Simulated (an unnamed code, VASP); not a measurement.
Given: the input of a run of the unnamed code on MgSi.

The input input.yaml:

```yaml
crystal:
  lattice:
    - [2.8490223611, 0.0, 0.0]
    - [0.0, 2.8490223611, 0.0]
    - [0.0, 0.0, 4.0196600873]
  atoms:
    - { symbol: Si, position: [0.5, 0.5, 0.5] }
    - { symbol: Mg, position: [0.0, 0.0, 0.0] }
kpoints:
  mp_grid: { grid: [9, 9, 7] }
scf:
  occupations: { method: fermi_dirac, width: 0.05 }
hamiltonian:
  xc: pbesol
  pseudopotentials: { kind: all_electron, lapw: { basis_error: 0.0005 } }
output:
  forces: true
  stress: true
  eigenvalues: true
```

Potentials or basis: all-electron LAPW, scalar-relativistic.

Run with:

```console
$ dft run input.yaml --threads 1 --pin off --max-ram 3072MiB --backend cpu --events-out ev --progress --plain --runs-dir out
```

Set up the same calculation for VASP 6.6.1. Potentials there: VASP PAW PBE potentials, release 64 (Si, Mg).

As run (the cutoff follows the program's own potentials):

Contents of INCAR:

```
PREC = Accurate
ENCUT = 520
EDIFF = 1E-6
ISMEAR = -1
SIGMA = 0.05
LREAL = False
LASPH = True
NELM = 80
ALGO = Normal
ISIF = 2
LWAVE = False
LCHARG = False
GGA = PS
NBANDS = 10
```

Contents of KPOINTS:

```
regular mesh
0
Gamma
  9 9 7
```

File POSCAR:

```
MgSi
1.0
    2.8490223611      0.0000000000      0.0000000000
    0.0000000000      2.8490223611      0.0000000000
    0.0000000000      0.0000000000      4.0196600873
Si Mg
1 1
Direct
    0.5000000000      0.5000000000      0.5000000000
    0.0000000000      0.0000000000      0.0000000000
```

Potentials or basis: VASP PAW PBE potentials, release 64 (Si, Mg).

Command:

```console
$ cat potpaw_PBE.64/Si/POTCAR potpaw_PBE.64/Mg/POTCAR > POTCAR
$ mpirun -np 1 vasp_std > vasp.out
```

Both were run:

|  | VASP | unnamed code | unnamed code less VASP |
| --- | --- | --- | --- |
| gap on the k mesh at the Fermi level (eV) | none | none | - |
| pressure (GPa) | 2.7 | 2.7 | -0.01 |
| traceless stress, the component that is largest in VASP (GPa) | -4.02 | -3.99 | +0.029 |

VASP's potentials were made for PBE, not for PBEsol. A gap of «none» marks a metal or a gap that the smearing closes. The unnamed code ran all-electron here, and VASP with PAW potentials.

How long it took:

|  | unnamed code | VASP |
| --- | --- | --- |
| wall time | 4.2 s | not given |
| run on | 1 thread | 1 core |
| processor | Arm Neoverse V2 | AMD EPYC 7R13 (Zen 3) |
| launch command | `dft run input.yaml --threads 1 --pin off --max-ram 3072MiB --backend cpu --events-out ev --progress --plain --runs-dir out` | `mpirun -np 1 vasp_std > vasp.out` |

Each run was timed once on a shared host, so it is rough. A time includes anything else that the run computed. The unnamed code was a development build.
